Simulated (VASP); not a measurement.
# CrCuO2 (R-3m) in VASP: further runs

Runs on CrCuO2. Level: PBEsol. Tasks: single point.

Everything below comes from runs of VASP 6.6.1. Logs are shortened: lines on timing, memory, paths and dates and some standing lists are left out, and cuts for length are marked.

## 1. The cell of the first run

The structure is trigonal, space group R-3m (No. 166). Conventional cell: a = 3.088 Å, b = 3.088 Å, c = 17.758 Å, α = 90.00°, β = 90.00°, γ = 120.00°. Within 2.7 Å of Cr (site symmetry -3m) lie 6 O at 2.07 Å. Cu (site symmetry -3m) has 2 O at 1.92 Å within 2.5 Å. Within 2.5 Å of O (site symmetry 3m) lie 1 Cu at 1.92 Å and 3 Cr at 2.07 Å.

## 2. Single point, PBEsol (12.22 Å³/atom)

Contents of INCAR:

```
SYSTEM = CrCuO2
  PREC = Accurate
  ENCUT = 600
  EDIFF = 1E-6
  ISMEAR = -1
  SIGMA = 0.08
  LREAL = .FALSE.
  LASPH = .TRUE.
  NELM = 120
  ALGO = Normal
  ISIF = 2
  LWAVE = .FALSE.
  LCHARG = .TRUE.
  GGA = PS
  LELF = .TRUE.
  LVHAR = .TRUE.
  NBANDS = 26
  GGA_COMPAT = .FALSE.
```

Contents of KPOINTS:

```
Automatic mesh
0
G
  11 11 11
  0 0 0
```

Contents of POSCAR:

```
CrCuO2
1.0
    1.5439361962      0.8913919785      5.9194432761
   -1.5439361962      0.8913919785      5.9194432761
    0.0000000000     -1.7827839570      5.9194432761
Cr Cu O
1 1 2
Direct
    0.5000000000      0.5000000000      0.5000000000
    0.0000000000      0.0000000000      0.0000000000
    0.1079200000      0.1079200000      0.1079200000
    0.8920800000      0.8920800000      0.8920800000
```

Potentials or basis: VASP PAW PBE potentials, release 64 (Cr_pv, Cu, O).

Launch:

```console
$ cat potpaw_PBE.64/Cr_pv/POTCAR potpaw_PBE.64/Cu/POTCAR potpaw_PBE.64/O/POTCAR > POTCAR
$ mpirun -np 1 vasp_std > vasp.out
```

OUTCAR:

```text
SYSTEM = CrCuO2
   PREC = Accurate
   ENCUT = 600
   EDIFF = 1E-6
   ISMEAR = -1
   LREAL = .FALSE.
   LASPH = .TRUE.
   NELM = 120
   ISIF = 2
   GGA = PS

 ion  position               nearest neighbor table
   1  0.500  0.500  0.500-   3 2.07   3 2.07   4 2.07   4 2.07   3 2.07   4 2.07
   2  0.000  0.000  0.000-   3 1.92   4 1.92
   3  0.108  0.108  0.108-   2 1.92   1 2.07   1 2.07   1 2.07
   4  0.892  0.892  0.892-   2 1.92   1 2.07   1 2.07   1 2.07

  LATTYP: Found a trigonal (rhomboedric) cell.
 ALAT       =     6.1820811493
 COS(alpha) =     0.8752561078

  Lattice vectors:

 A1 = (   1.5439361962,   0.8913919785,   5.9194432761)
 A2 = (  -1.5439361962,   0.8913919785,   5.9194432761)
 A3 = (   0.0000000000,  -1.7827839570,   5.9194432761)

Analysis of symmetry for initial positions (statically):
=====================================================================
 Subroutine PRICEL returns:
 Original cell was already a primitive cell.

 Routine SETGRP: Setting up the symmetry group for a
 trigonal (rhombohedral) supercell.

 Subroutine GETGRP returns: Found 12 space group operations
 (whereof 12 operations were pure point group operations)
 out of a pool of 12 trial point group operations.

The static configuration has the point symmetry D_3d.

Analysis of symmetry for dynamics (positions and initial velocities):
=====================================================================
 Subroutine PRICEL returns:
 Original cell was already a primitive cell.

 Routine SETGRP: Setting up the symmetry group for a
 trigonal (rhombohedral) supercell.

 Subroutine GETGRP returns: Found 12 space group operations
 (whereof 12 operations were pure point group operations)
 out of a pool of 12 trial point group operations.

The dynamic configuration has the point symmetry D_3d.

 Subroutine INISYM returns: Found 12 space group operations
 (whereof 12 operations are pure point group operations),
 and found     1 'primitive' translations

----------------------------------------------------------------------------------------

                                     Primitive cell

  volume of cell :      48.8799

  direct lattice vectors                    reciprocal lattice vectors
[... 88 lines left out ...]
   LASPH  =      T    aspherical Exc in radial PAW
   ENCUT  =  600.0 eV  44.10 Ry    6.64 a.u.  12.35 12.35 12.35*2*pi/ulx,y,z
   NELM   =    120;   NELMIN=  2; NELMDL= -5     # of ELM steps
   EDIFF  = 0.1E-05   stopping-criterion for ELM
   LREAL  =      F    real-space projection
   EDIFFG = 0.1E-04   stopping-criterion for IOM
   NSW    =      0    number of steps for IOM
   IBRION =     -1    ionic relax: 0-MD 1-quasi-New 2-CG
   NFREE  =      0    steps in history (QN), initial steepest desc. (CG)
   ISIF   =      2    stress and relaxation
   ISYM   =      2    0-nonsym 1-usesym 2-fastsym
   POTIM  = 0.5000    time-step for ionic-motion
   TEBEG  =    0.0;   TEEND  =   0.0 temperature during run
   PSTRESS=    0.0 pullay stress
   NELECT =      35.0000    total number of electrons
   NUPDOWN=      -1.0000    fix difference up-down
   EMIN   =  10.00;   EMAX   =-10.00  energy-range for DOS
   EFERMI =   0.00;   METHOD = LEGACY
   ISMEAR =    -1;   SIGMA  =   0.08  broadening in eV -4-tet -1-fermi 0-gaus
   EFERMI_NEDOS =   21; number of points for ismear=-14 and -15
   IALGO  =     38    algorithm
   IMIX   =      4    mixing-type and parameters
     AMIX     =   0.40;   BMIX     =  1.00
     AMIX_MAG =   1.60;   BMIX_MAG =  1.00
  volume/ion in A,a.u.               =      12.22        82.46
  Fermi-wavevector in a.u.,A,eV,Ry     =   1.464606  2.767704 29.185456  2.145070
  Thomas-Fermi vector in A             =   2.580562
   LORBIT       =      0    0 simple, 1 ext, 2 COOP (PROOUT), +10 PAW based schemes
   GGA     = PS    functional components
   LHFCALC =     F    Hartree Fock is set to
   AEXX    =    0.0000 exact exchange contribution
   IVDW    =     0    specifies the selected vdW correction
   LEPSILON=     F    determine dielectric tensor
   LRPA    =     F    only Hartree local field effects (RPA)
 non-spin polarized calculation
  energy-cutoff  :      600.00
  volume of cell :       48.88
 maximum number of plane-waves:      1646
 NGX is ok and might be reduce to    50
   NGX = 25   NGY = 25   NGZ = 25

 number of electron      34.9999994 magnetization

 Free energy of the ion-electron system (eV)
  ---------------------------------------------------
  ext. energy  EPLUGINS =         0.00000000
  ---------------------------------------------------
  free energy    TOTEN  =       -28.88237200 eV

  energy without entropy =      -28.74526927  energy(sigma->0) =      -28.81382063

 E-fermi :   5.0356     XC(G=0): -11.2908

 val. band max:        5.0310048865   @ k =  -0.4545   0.3636   0.0909
 cond. band min:       5.0369558184   @ k =  -0.3636   0.3636   0.2727
 fundamental gap:      0.0059509319
 Fermi energy:         5.0355739467

 k-point     1 :       0.0000    0.0000    0.0000
  band No.  band energies     occupation
      1     -38.6788      2.00000
      2     -38.6788      2.00000
      3     -38.4996      2.00000
      4     -14.8650      2.00000
      5     -13.6506      2.00000
      6      -2.7572      2.00000
[... 685 lines left out ...]
     25      13.5124      0.00000
     26      13.8990      0.00000

 [... further k-points ...]

------------------------ aborting loop because EDIFF is reached ----------------------------------------

  FORCE on cell =-STRESS in cart. coord.  units (eV):
  Direction    XX          YY          ZZ          XY          YZ          ZX
  --------------------------------------------------------------------------------------
  -------------------------------------------------------------------------------------
  Total       -8.0567568     -8.0567568     -6.4664999      0.0000000      0.0000000     -0.0000000
  in kB     -264.0831263   -264.0831263   -211.9579325      0.0000000      0.0000000     -0.0000000
  external PRESSURE =    -246.7080617 kB  Pullay stress =       0.0000000 kB

 VOLUME and BASIS-vectors are now :
 -----------------------------------------------------------------------------
  energy-cutoff  :      600.00
  volume of cell :       48.88
      direct lattice vectors                 reciprocal lattice vectors
     1.543936196  0.891391978  5.919443276     0.323847579  0.186973487  0.056311602
    -1.543936196  0.891391978  5.919443276    -0.323847579  0.186973487  0.056311602
     0.000000000 -1.782783957  5.919443276     0.000000000 -0.373946974  0.056311602

 POSITION                                       TOTAL-FORCE (eV/Angst)
 -----------------------------------------------------------------------------------
      0.00000      0.00000      8.87916        -0.000000      0.000000      0.000000
      0.00000      0.00000      0.00000         0.000000      0.000000     -0.000000
      0.00000      0.00000      1.91648         0.000000     -0.000000      0.119450
      0.00000      0.00000     15.84185         0.000000      0.000000     -0.119450
 -----------------------------------------------------------------------------------
    total drift:                               -0.000000      0.000000      0.000000

  FREE ENERGIE OF THE ION-ELECTRON SYSTEM (eV)
  ---------------------------------------------------
  free  energy   TOTEN  =       -28.8823719972 eV

  energy  without entropy=      -28.7452692702  energy(sigma->0) =      -28.81382063
```

stdout:

```text
POSCAR found type information on POSCAR CrCuO
 POSCAR found :  3 types and       4 ions
 scaLAPACK will be used
 -----------------------------------------------------------------------------
|                                                                             |
|                                                                             |
|     You enforced a specific xc type in the INCAR file but a different       |
|     I HOPE YOU KNOW WHAT YOU ARE DOING!                                     |
|                                                                             |
 -----------------------------------------------------------------------------

 LDA part: xc-table for (Slater+PW92), standard interpolation
 POSCAR, INCAR and KPOINTS ok, starting setup
 FFT: planning ... GRIDC
 FFT: planning ... GRID_SOFT
 FFT: planning ... GRID
 WAVECAR not read
 entering main loop
```

Run time: 9.4 min. Hardware: 1 thread of AMD EPYC 9R45 (Zen 5), shared host; peak memory 0.48 GiB.

Results:

```
Free energy            : -28.8824 eV
Pressure               : -24.7 GPa
Largest force          : 0.119 eV/Å
Band gap on the k mesh : zero (an odd number of electrons rules out a gap without spin polarisation)
```

Forces on the atoms (eV/Å):
```
Cr   0.000  0.000  0.000
Cu   0.000  0.000  0.000
O    0.000  0.000  0.119
O    0.000  0.000 -0.119
```

Stress tensor (GPa, compression positive):
```
-26.41   0.00   0.00
  0.00 -26.41   0.00
  0.00   0.00 -21.20
```

Levels at points of the mesh, in eV from the Fermi level:
| k point | band 13 | band 14 | band 15 | band 16 | band 17 | band 18 | band 19 | band 20 | band 21 | band 22 |
| --- | --- | --- | --- | --- | --- | --- | --- | --- | --- | --- |
| (0.00, 0.00, 0.00) | -2.32 | -2.32 | -2.06 | -2.06 | -0.48 | -0.48 | -0.28 | 1.40 | 2.30 | 2.30 |

Caveat: the stress differs along the axes, from -26 to -21 GPa; the PAW data sets were made with another functional, which shifts forces and pressure a little; an odd number of electrons without spin polarisation forces a metal; a magnetic or distorted state may lie lower; the run has no spin polarisation; semilocal functionals often make such compounds metallic where correlation or magnetic order opens a gap, which also shifts bond lengths. With open d or f shells a metallic result of PBEsol can be an artefact of self-interaction; +U or a hybrid may open a gap.

## 3. Single point, PBEsol (13.09 Å³/atom)

This run uses another cell than the first one, of 13.09 Å³/atom.

Contents of INCAR:

```
PREC     = Accurate       # precision mode
ENCUT    = 600            # plane-wave cutoff, eV
EDIFF    = 1E-6           # SCF threshold, eV
ISMEAR   = -1             # smearing method
SIGMA    = 0.08           # smearing width, eV
LREAL    = False          # projectors in reciprocal space
LASPH    = True           # aspherical terms in the spheres
NELM     = 120            # most SCF steps
ALGO     = Normal         # electronic algorithm
ISIF     = 2              # what is computed and relaxed
LWAVE    = False          # write WAVECAR
LCHARG   = False          # write CHGCAR
GGA      = PS             # functional
NBANDS   = 26             # bands
GGA_COMPAT= False
```

Contents of KPOINTS:

```
regular mesh
0
Gamma
  11 11 11
```

Contents of POSCAR:

```
CrCuO2
1.0
    1.5798544948      0.9121294178      6.0571538443
   -1.5798544948      0.9121294178      6.0571538443
    0.0000000000     -1.8242588357      6.0571538443
Cr Cu O
1 1 2
Direct
    0.5000000000      0.5000000000      0.5000000000
    0.0000000000      0.0000000000      0.0000000000
    0.1079200000      0.1079200000      0.1079200000
    0.8920800000      0.8920800000      0.8920800000
```

Potentials or basis: VASP PAW PBE potentials, release 64 (Cr_pv, Cu, O).

Launch:

```console
$ cat potpaw_PBE.64/Cr_pv/POTCAR potpaw_PBE.64/Cu/POTCAR potpaw_PBE.64/O/POTCAR > POTCAR
$ mpirun -np 1 vasp_std > vasp.out
```

It took 10 min on 1 thread of AMD EPYC 9R45 (Zen 5), shared host; peak memory 0.53 GiB.

The run converged. Its results:

```
Free energy            : -28.2940 eV
Pressure               : -29.4 GPa
Largest force          : 0.302 eV/Å
Band gap on the k mesh : zero (an odd number of electrons rules out a gap without spin polarisation)
```

Forces on the atoms (eV/Å):
```
Cr   0.000  0.000  0.000
Cu   0.000  0.000  0.000
O    0.000  0.000  0.302
O    0.000  0.000 -0.302
```

Stress tensor (GPa, compression positive):
```
-29.59   0.00   0.00
  0.00 -29.59   0.00
  0.00   0.00 -28.98
```

Levels at points of the mesh, in eV from the Fermi level:
```tsv
k point	band 13	band 14	band 15	band 16	band 17	band 18	band 19	band 20	band 21	band 22
(0.00, 0.00, 0.00)	-2.14	-2.14	-1.90	-1.90	-0.42	-0.42	-0.26	1.20	2.10	2.10
```

Caveat: the cell stands under tension; the PAW data sets were made with another functional, which shifts forces and pressure a little; an odd number of electrons without spin polarisation forces a metal; a magnetic or distorted state may lie lower; the run has no spin polarisation; semilocal functionals often make such compounds metallic where correlation or magnetic order opens a gap, which also shifts bond lengths. Spin polarisation is off, so any magnetic state and its effect on volume and gap are missing.

## 4. Single point, PBEsol, collinear spin, ferromagnetic start (8.95 Å³/atom)

This run uses another cell than the first one, of 8.95 Å³/atom.

Contents of INCAR:

```
SYSTEM = CrCuO2
PREC     = Accurate       ! precision mode
ENCUT    = 600            ! plane-wave cutoff, eV
EDIFF    = 1E-6           ! SCF threshold, eV
ISMEAR   = -1             ! smearing method
SIGMA    = 0.08           ! smearing width, eV
LREAL    = .FALSE.        ! projectors in reciprocal space
LASPH    = .TRUE.         ! aspherical terms in the spheres
NELM     = 200            ! most SCF steps
ALGO     = Normal         ! electronic algorithm
ISIF     = 2              ! what is computed and relaxed
LWAVE    = .FALSE.        ! write WAVECAR
LCHARG   = .FALSE.        ! write CHGCAR
ISPIN    = 2              ! spin polarisation
MAGMOM   = 3 0 0 0        ! initial moments
LORBIT   = 11             ! projections on sites
LMAXMIX  = 4              ! l up to which the mixer works
GGA      = PS             ! functional
NBANDS   = 30             ! bands
GGA_COMPAT= .FALSE.
```

Contents of KPOINTS:

```
Automatic mesh
0
G
  11 11 11
  0 0 0
```

Contents of POSCAR:

```
CrCuO2
1.0
    1.3915365743      0.8034040158      5.3351439252
   -1.3915365743      0.8034040158      5.3351439252
    0.0000000000     -1.6068080315      5.3351439252
Cr Cu O
1 1 2
Direct
    0.5000000000      0.5000000000      0.5000000000
    0.0000000000      0.0000000000      0.0000000000
    0.1079200000      0.1079200000      0.1079200000
    0.8920800000      0.8920800000      0.8920800000
```

Launch:

```console
$ cat potpaw_PBE.64/Cr_pv/POTCAR potpaw_PBE.64/Cu/POTCAR potpaw_PBE.64/O/POTCAR > POTCAR
$ mpirun -np 1 vasp_std > vasp.out
```

It took 11 min on 1 thread of Intel Xeon 6975P-C (Granite Rapids), shared host; peak memory 0.6 GiB.

It converged, with:

| Property | Result |
| --- | --- |
| Free energy | -29.6370 eV |
| Pressure | 52.7 GPa |
| Largest force | 0.653 eV/Å |
| Band gap on the k mesh | 0.18 eV (least direct gap 0.50 eV) |
| Net moment | 2.98 μB per cell |
| Site moments | Cr +2.70; Cu +0.07; O +0.04 μB |
| Valence electrons inside the program's atomic spheres | Cr 11.32; Cu 10.24; O 5.16 |

Forces in eV/Å, atoms in the order of the input:
```
Cr   0.000  0.000  0.000
Cu   0.000  0.000  0.000
O    0.000  0.000 -0.653
O    0.000  0.000  0.653
```

Stress tensor (GPa, compression positive):
```
45.71  0.00  0.00
 0.00 45.71  0.00
 0.00  0.00 66.70
```

Levels at points of the mesh, in eV from the valence-band top:
Spin up:
```tsv
k point	band 15	band 16	band 17	band 18	band 19	band 20	band 21	band 22	band 23	band 24
(0.00, 0.00, 0.00)	-2.94	-2.94	-1.55	-1.55	-1.03	2.64	3.44	3.44	5.28	6.65
```
Spin down:
| k point | band 13 | band 14 | band 15 | band 16 | band 17 | band 18 | band 19 | band 20 |
| --- | --- | --- | --- | --- | --- | --- | --- | --- |
| (0.00, 0.00, 0.00) | -3.24 | -3.24 | -2.76 | -2.76 | 1.08 | 1.20 | 1.20 | 3.48 |

Caveat: the stress differs along the axes, from 46 to 67 GPa; an empty level that is flat over the whole mesh can mark a ghost state of the potentials, or a narrow d or f band; the PAW data sets were made with another functional, which shifts forces and pressure a little.

## 5. Single point, PBEsol, collinear spin, ferromagnetic start (8.29 Å³/atom)

This run uses another cell than the first one, of 8.29 Å³/atom.

Contents of INCAR:

```
SYSTEM = CrCuO2
PREC = Accurate
ENCUT = 600
EDIFF = 1E-6
ISMEAR = -1
SIGMA = 0.08
LREAL = .False.
LASPH = .True.
NELM = 200
ALGO = Normal
ISIF = 2
LWAVE = .False.
LCHARG = .False.
ISPIN = 2
MAGMOM = 3 0 0 0
LORBIT = 11
LMAXMIX = 4
GGA = PS
NBANDS = 30
GGA_COMPAT = .False.
```

Contents of KPOINTS:

```
Automatic mesh
0
Gamma
  11 11 11
  0 0 0
```

Contents of POSCAR:

```
CrCuO2
1.0
    1.3567334696      0.7833104339      5.2017090043
   -1.3567334696      0.7833104339      5.2017090043
    0.0000000000     -1.5666208678      5.2017090043
Cr Cu O
1 1 2
Direct
    0.5000000000      0.5000000000      0.5000000000
    0.0000000000      0.0000000000      0.0000000000
    0.1079200000      0.1079200000      0.1079200000
    0.8920800000      0.8920800000      0.8920800000
```

Launch:

```console
$ cat potpaw_PBE.64/Cr_pv/POTCAR potpaw_PBE.64/Cu/POTCAR potpaw_PBE.64/O/POTCAR > POTCAR
$ mpirun -np 1 vasp_std > vasp.out
```

Wall time 21 min (1 thread of Intel Xeon Platinum 8488C (Sapphire Rapids), shared host); peak memory 0.6 GiB.

The run converged. Its results:

* Free energy: -28.4939 eV
* Pressure: 88.1 GPa
* Largest force: 1.047 eV/Å
* Net moment: 2.93 μB per cell
* Site moments: Cr +2.62; Cu +0.09; O +0.05 μB
* Valence electrons inside the program's atomic spheres: Cr 11.61; Cu 10.39; O 5.22

Forces on the atoms (eV/Å):
```
Cr   0.000  0.000  0.000
Cu   0.000  0.000  0.000
O    0.000  0.000 -1.047
O    0.000  0.000  1.047
```

Stress tensor (GPa, compression positive):
```
 75.94   0.00   0.00
  0.00  75.94   0.00
  0.00   0.00 112.38
```

Levels at points of the mesh, in eV from the Fermi level:
Spin up:
| k point | band 17 | band 18 | band 19 | band 20 | band 21 | band 22 |
| --- | --- | --- | --- | --- | --- | --- |
| (0.00, 0.00, 0.00) | -1.77 | -1.77 | -1.16 | 2.89 | 3.68 | 3.68 |
Spin down:
```
           k point  band 12  band 13  band 14  band 15  band 16  band 17  band 18  band 19  band 20  band 21
(0.00, 0.00, 0.00)    -4.27    -3.73    -3.73    -3.20    -3.20     0.87     0.87     0.92     3.67     4.96
```

Caveat: the stress differs along the axes, from 76 to 112 GPa; an empty level that is flat over the whole mesh can mark a ghost state of the potentials, or a narrow d or f band; the PAW data sets were made with another functional, which shifts forces and pressure a little; semilocal functionals often make such compounds metallic where correlation or magnetic order opens a gap, which also shifts bond lengths. With open d or f shells a metallic result of PBEsol can be an artefact of self-interaction; +U or a hybrid may open a gap.

(Part 1 of 2 ends here.)

The gap in the log of VASP goes by the Fermi energy; the results here count the filled bands.